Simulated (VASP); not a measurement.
# MgIr4C3 (P-43m) in VASP: relaxation of cell and atoms with PBE

Aim: the relaxation of cell and atoms of MgIr4C3 with PBE.

All numbers are computed with VASP 6.6.1; they aren't measurements. Logs are shortened: lines on timing, memory, paths and dates and some standing lists are left out, and cuts for length are marked.

## Step 1: The cell of the first run

Symmetry: P-43m, No. 215, cubic system. The conventional cell has a = 5.006 Å, b = 5.006 Å, c = 5.006 Å, α = 90.00°, β = 90.00°, γ = 90.00°. Within 2.8 Å of Mg (site symmetry -43m) lie 4 Ir at 2.10 Å and 6 C at 2.50 Å. Ir (site symmetry 3m) has 1 Mg at 2.10 Å and 3 C at 2.15 Å within 2.8 Å. Within 2.8 Å of C (site symmetry -42m) lie 4 Ir at 2.15 Å and 2 Mg at 2.50 Å.

The cell was generated, and may not be a known phase.

## Step 2: Relaxation of cell and atoms, PBE

The input, INCAR:

```
SYSTEM = MgIr4C3
ALGO = Normal
EDIFF = 1E-7
EDIFFG = -0.08
ENCUT = 600
GGA = PE
GGA_COMPAT = .FALSE.
IBRION = 2
ISIF = 3
ISMEAR = 0
LASPH = .TRUE.
LCHARG = .FALSE.
LREAL = .FALSE.
LWAVE = .FALSE.
NELM = 120
NELMIN = 4
NSW = 36
PREC = Accurate
SIGMA = 0.2
```

The input, KPOINTS:

```
k-points
0
G
  3 3 3
  0 0 0
```

The input, POSCAR:

```
MgIr4C3
1.0
    5.0060881000      0.0000000000      0.0000000000
    0.0000000000      5.0060881000      0.0000000000
    0.0000000000      0.0000000000      5.0060881000
Mg Ir C
1 4 3
Direct
    0.0000000000      0.0000000000      0.0000000000
    0.2425999900      0.2425999900      0.2425999900
    0.2425999900      0.7574000100      0.7574000100
    0.7574000100      0.7574000100      0.2425999900
    0.7574000100      0.2425999900      0.7574000100
    0.5000000000      0.0000000000      0.0000000000
    0.0000000000      0.5000000000      0.0000000000
    0.0000000000      0.0000000000      0.5000000000
```

Potentials or basis: VASP PAW PBE potentials, release 64 (Mg, Ir, C).

On the command line:

```
$ cat potpaw_PBE.64/Mg/POTCAR potpaw_PBE.64/Ir/POTCAR potpaw_PBE.64/C/POTCAR > POTCAR
$ mpirun -np 1 vasp_std > vasp.out
```

OUTCAR:

```text
SYSTEM = MgIr4C3
   EDIFF = 1E-7
   EDIFFG = -0.08
   ENCUT = 600
   GGA = PE
   IBRION = 2
   ISIF = 3
   ISMEAR = 0
   LASPH = .TRUE.
   LREAL = .FALSE.
   NELM = 120
   NELMIN = 4
   NSW = 36
   PREC = Accurate

 ion  position               nearest neighbor table
   1  0.000  0.000  0.000-   2 2.10   3 2.10   4 2.10   5 2.10   6 2.50   7 2.50   8 2.50   8 2.50
                             7 2.50   6 2.50
   2  0.243  0.243  0.243-   1 2.10   6 2.15   7 2.15   8 2.15
   3  0.243  0.757  0.757-   1 2.10   6 2.15   7 2.15   8 2.15
   4  0.757  0.757  0.243-   1 2.10   6 2.15   7 2.15   8 2.15
   5  0.757  0.243  0.757-   1 2.10   6 2.15   7 2.15   8 2.15
   6  0.500  0.000  0.000-   2 2.15   3 2.15   4 2.15   5 2.15   1 2.50   1 2.50
   7  0.000  0.500  0.000-   2 2.15   3 2.15   4 2.15   5 2.15   1 2.50   1 2.50
   8  0.000  0.000  0.500-   2 2.15   3 2.15   4 2.15   5 2.15   1 2.50   1 2.50

  LATTYP: Found a simple cubic cell.
 ALAT       =     5.0060881000

  Lattice vectors:

 A1 = (   5.0060881000,   0.0000000000,   0.0000000000)
 A2 = (   0.0000000000,   5.0060881000,   0.0000000000)
 A3 = (   0.0000000000,   0.0000000000,   5.0060881000)

Analysis of symmetry for initial positions (statically):
=====================================================================
 Subroutine PRICEL returns:
 Original cell was already a primitive cell.

 Routine SETGRP: Setting up the symmetry group for a
 simple cubic supercell.

 Subroutine GETGRP returns: Found 24 space group operations
 (whereof 24 operations were pure point group operations)
 out of a pool of 48 trial point group operations.

The static configuration has the point symmetry T_d .

Analysis of symmetry for dynamics (positions and initial velocities):
=====================================================================
 Subroutine PRICEL returns:
 Original cell was already a primitive cell.

 Routine SETGRP: Setting up the symmetry group for a
 simple cubic supercell.

 Subroutine GETGRP returns: Found 24 space group operations
 (whereof 24 operations were pure point group operations)
 out of a pool of 48 trial point group operations.

The dynamic configuration has the point symmetry T_d .

 Subroutine INISYM returns: Found 24 space group operations
 (whereof 24 operations are pure point group operations),
 and found     1 'primitive' translations

----------------------------------------------------------------------------------------

                                     Primitive cell

  volume of cell :     125.4572

  direct lattice vectors                    reciprocal lattice vectors
     5.006088100  0.000000000  0.000000000     0.199756772  0.000000000  0.000000000
     0.000000000  5.006088100  0.000000000     0.000000000  0.199756772  0.000000000
     0.000000000  0.000000000  5.006088100     0.000000000  0.000000000  0.199756772

  length of vectors
     5.006088100  5.006088100  5.006088100     0.199756772  0.199756772  0.199756772

  position of ions in fractional coordinates (direct lattice)
     0.000000000  0.000000000  0.000000000
     0.242599990  0.242599990  0.242599990
     0.242599990  0.757400010  0.757400010
     0.757400010  0.757400010  0.242599990
     0.757400010  0.242599990  0.757400010
     0.500000000  0.000000000  0.000000000
     0.000000000  0.500000000  0.000000000
     0.000000000  0.000000000  0.500000000

  ion indices of the primitive-cell ions
   primitive index   ion index
                 1           1
                 2           2
                 3           3
                 4           4
                 5           5
                 6           6
                 7           7
                 8           8

----------------------------------------------------------------------------------------

 KPOINTS: k-points

Automatic generation of k-mesh.
 Grid dimensions read from file:
 generate k-points for:    3    3    3

 Generating k-lattice:

  Cartesian coordinates                     Fractional coordinates (reciprocal lattice)
     0.066585591  0.000000000  0.000000000     0.333333333  0.000000000  0.000000000
     0.000000000  0.066585591  0.000000000     0.000000000  0.333333333  0.000000000
     0.000000000  0.000000000  0.066585591     0.000000000  0.000000000  0.333333333

  Length of vectors
     0.066585591  0.066585591  0.066585591

  Shift w.r.t. Gamma in fractional coordinates (k-lattice)
     0.000000000  0.000000000  0.000000000

 Subroutine IBZKPT returns following result:
 ===========================================

 Found      4 irreducible k-points:

 Following reciprocal coordinates:
            Coordinates               Weight
  0.000000  0.000000  0.000000      1.000000
  0.333333  0.000000  0.000000      6.000000
  0.333333  0.333333  0.000000     12.000000
  0.333333  0.333333  0.333333      8.000000
   k-points           NKPTS =      4   k-points in BZ     NKDIM =      4   number of bands    NBANDS=     30
   number of dos      NEDOS =    301   number of ions     NIONS =      8
   total plane-waves  NPLWV =  64000
   dimension x,y,z NGX =    40 NGY =   40 NGZ =   40
   dimension x,y,z NGXF=    80 NGYF=   80 NGZF=   80
   ions per type =               1   4   3
   NGX,Y,Z   is equivalent  to a cutoff of  13.28, 13.28, 13.28 a.u.
   NGXF,Y,Z  is equivalent  to a cutoff of  26.57, 26.57, 26.57 a.u.
 SYSTEM =  MgIr4C3
   PREC   = accura    normal or accurate (medium, high low for compatibility)
   ISTART =      0    job   : 0-new  1-cont  2-samecut
   ICHARG =      2    charge: 1-file 2-atom 10-const
   ISPIN  =      1    spin polarized calculation?
   LNONCOLLINEAR =      F non collinear calculations
   LSORBIT =      F    spin-orbit coupling
   LASPH  =      T    aspherical Exc in radial PAW
   ENCUT  =  600.0 eV  44.10 Ry    6.64 a.u.  10.00 10.00 10.00*2*pi/ulx,y,z
   NELM   =    120;   NELMIN=  4; NELMDL= -5     # of ELM steps
   EDIFF  = 0.1E-06   stopping-criterion for ELM
   LREAL  =      F    real-space projection
   EDIFFG = -.8E-01   stopping-criterion for IOM
   NSW    =     36    number of steps for IOM
   IBRION =      2    ionic relax: 0-MD 1-quasi-New 2-CG
   NFREE  =      1    steps in history (QN), initial steepest desc. (CG)
   ISIF   =      3    stress and relaxation
   ISYM   =      2    0-nonsym 1-usesym 2-fastsym
   POTIM  = 0.5000    time-step for ionic-motion
   TEBEG  =    0.0;   TEEND  =   0.0 temperature during run
   PSTRESS=    0.0 pullay stress
   NELECT =      50.0000    total number of electrons
   NUPDOWN=      -1.0000    fix difference up-down
   EMIN   =  10.00;   EMAX   =-10.00  energy-range for DOS
   EFERMI =   0.00;   METHOD = LEGACY
   ISMEAR =     0;   SIGMA  =   0.20  broadening in eV -4-tet -1-fermi 0-gaus
   EFERMI_NEDOS =   21; number of points for ismear=-14 and -15
   IALGO  =     38    algorithm
   IMIX   =      4    mixing-type and parameters
     AMIX     =   0.40;   BMIX     =  1.00
     AMIX_MAG =   1.60;   BMIX_MAG =  1.00
  volume/ion in A,a.u.               =      15.68       105.83
  Fermi-wavevector in a.u.,A,eV,Ry     =   1.204758  2.276662 19.748052  1.451441
  Thomas-Fermi vector in A             =   2.340474
   LORBIT       =      0    0 simple, 1 ext, 2 COOP (PROOUT), +10 PAW based schemes
   GGA     = PE    functional components
   LHFCALC =     F    Hartree Fock is set to
   AEXX    =    0.0000 exact exchange contribution
   IVDW    =     0    specifies the selected vdW correction
   LEPSILON=     F    determine dielectric tensor
   LRPA    =     F    only Hartree local field effects (RPA)
 conjugate gradient relaxation of ions
 non-spin polarized calculation
 Gauss-broadening in eV      SIGMA  =   0.20
  energy-cutoff  :      600.00
  volume of cell :      125.46
 maximum number of plane-waves:      4197
 NGX is ok and might be reduce to    40
   NGX = 19   NGY = 19   NGZ = 19

--------------------------------------- Ionic step        1  -------------------------------------------

 number of electron      49.9999998 magnetization

 Free energy of the ion-electron system (eV)
  ---------------------------------------------------
  ext. energy  EPLUGINS =         0.00000000
  ---------------------------------------------------
  free energy    TOTEN  =       -52.28560944 eV

  energy without entropy =      -52.24091139  energy(sigma->0) =      -52.26326041

------------------------ aborting loop because EDIFF is reached ----------------------------------------

  FORCE on cell =-STRESS in cart. coord.  units (eV):
  Direction    XX          YY          ZZ          XY          YZ          ZX
  --------------------------------------------------------------------------------------
  -------------------------------------------------------------------------------------
  Total       -2.3229039     -2.3229039     -2.3229039      0.0000000     -0.0000000      0.0000000
  in kB      -29.6651372    -29.6651372    -29.6651372      0.0000000     -0.0000000      0.0000000
  external PRESSURE =     -29.6651372 kB  Pullay stress =       0.0000000 kB
[... 279 lines left out ...]
  energy  without entropy=      -58.1636085550  energy(sigma->0) =      -58.21235641

--------------------------------------- Ionic step        8  -------------------------------------------

 number of electron      50.0000003 magnetization

 Free energy of the ion-electron system (eV)
  ---------------------------------------------------
  ext. energy  EPLUGINS =         0.00000000
  ---------------------------------------------------
  free energy    TOTEN  =       -58.26530642 eV

  energy without entropy =      -58.16809166  energy(sigma->0) =      -58.21669904

 E-fermi :   6.9778     XC(G=0): -12.4213

 val. band max:        6.8712836189   @ k =   0.3333   0.3333   0.3333
 cond. band min:       7.2968441263   @ k =   0.3333   0.0000   0.0000
 fundamental gap:      0.4255605074
 Fermi energy:         6.9777574221

 k-point     1 :       0.0000    0.0000    0.0000
  band No.  band energies     occupation
      1      -5.9707      2.00000
      2      -3.7481      2.00000
      3      -3.7481      2.00000
      4       0.4103      2.00000
      5       0.4103      2.00000
      6       0.4103      2.00000
[... 22 lines left out ...]
     29       9.2379      0.00000
     30       9.2379      0.00000

 k-point     2 :       0.3333    0.0000    0.0000
  band No.  band energies     occupation
      1      -5.4093      2.00000
      2      -4.1960      2.00000
      3      -3.7225      2.00000
      4       0.4050      2.00000
      5       0.9871      2.00000
      6       0.9871      2.00000
[... 22 lines left out ...]
     29      10.1433      0.00000
     30      10.1433      0.00000

 k-point     3 :       0.3333    0.3333    0.0000
  band No.  band energies     occupation
      1      -4.9859      2.00000
      2      -4.1622      2.00000
      3      -4.0126      2.00000
      4       0.5006      2.00000
      5       0.9398      2.00000
      6       1.2907      2.00000
[... 22 lines left out ...]
     29       9.6619      0.00000
     30      10.3270      0.00000

 k-point     4 :       0.3333    0.3333    0.3333
  band No.  band energies     occupation
      1      -4.7125      2.00000
      2      -4.1903      2.00000
      3      -4.1903      2.00000
      4       0.1185      2.00000
      5       0.8072      2.00000
      6       1.6507      2.00000
[... 57 lines left out ...]
  FREE ENERGIE OF THE ION-ELECTRON SYSTEM (eV)
  ---------------------------------------------------
  free  energy   TOTEN  =       -58.2653064202 eV

  energy  without entropy=      -58.1680916600  energy(sigma->0) =      -58.21669904

 reached required accuracy - stopping structural energy minimisation
```

It took 4.1 min on 1 thread of Intel Xeon 8481C, shared host; peak memory 0.26 GiB.

Results:

```yaml
Free_energy: -58.2653 eV
Relaxed_volume: 12.52 Å³/atom
Relaxed_cell: a = 4.644 Å, b = 4.644 Å, c = 4.644 Å, α = 90.00°, β = 90.00°, γ = 90.00°
Space_group_after_relaxing_to_0.1_Å: P-43m (No. 215)
Energy_gained_by_relaxing: 747.5 meV/atom
Ionic_steps: 8
Pressure_after_relaxing: 0.6 GPa
Band_gap_on_the_k_mesh: zero (bands 25 and 26 overlap by 0.89 eV)
```

The path:
```csv
step,energy change (eV),largest force (eV/Å),pressure (GPa),volume (Å³)
1,0.0000,6.7239,-2.97,125.46
2,-4.0497,0.3815,-26.28,120.26
3,-4.0605,0.6794,-26.95,119.92
4,-4.3828,4.2153,28.33,91.31
5,-5.7412,1.6864,-6.60,102.68
6,-5.9684,0.4045,-0.55,100.94
7,-5.9755,0.0742,-1.64,101.19
8,-5.9797,0.0018,0.57,100.16
```

Final structure:
```
CELL_PARAMETERS angstrom
4.64408 0.00000 0.00000
0.00000 4.64408 0.00000
0.00000 0.00000 4.64408
ATOMIC_POSITIONS crystal
Mg 0.00000 0.00000 0.00000
Ir 0.28607 0.28607 0.28607
Ir 0.28607 0.71393 0.71393
Ir 0.71393 0.71393 0.28607
Ir 0.71393 0.28607 0.71393
C 0.50000 0.00000 0.00000
C 0.00000 0.50000 0.00000
C 0.00000 0.00000 0.50000
```

Levels at points of the mesh, in eV from the Fermi level:
| k point | band 24 | band 25 | band 26 | band 27 | band 28 | band 29 |
| --- | --- | --- | --- | --- | --- | --- |
| (0.00, 0.00, 0.00) | -0.34 | -0.28 | -0.28 | -0.28 | 2.26 | 2.26 |

Caveat: the k points lie up to 0.45 Å⁻¹ apart in the final cell, too coarse for converged energies and pressures of a metal; the volume moved by over 15 % at a fixed basis, so the end points are rough; spin-orbit coupling is left out, which moves the levels of the heavy elements.

The gap in the log of VASP goes by the Fermi energy; the results here count the filled bands.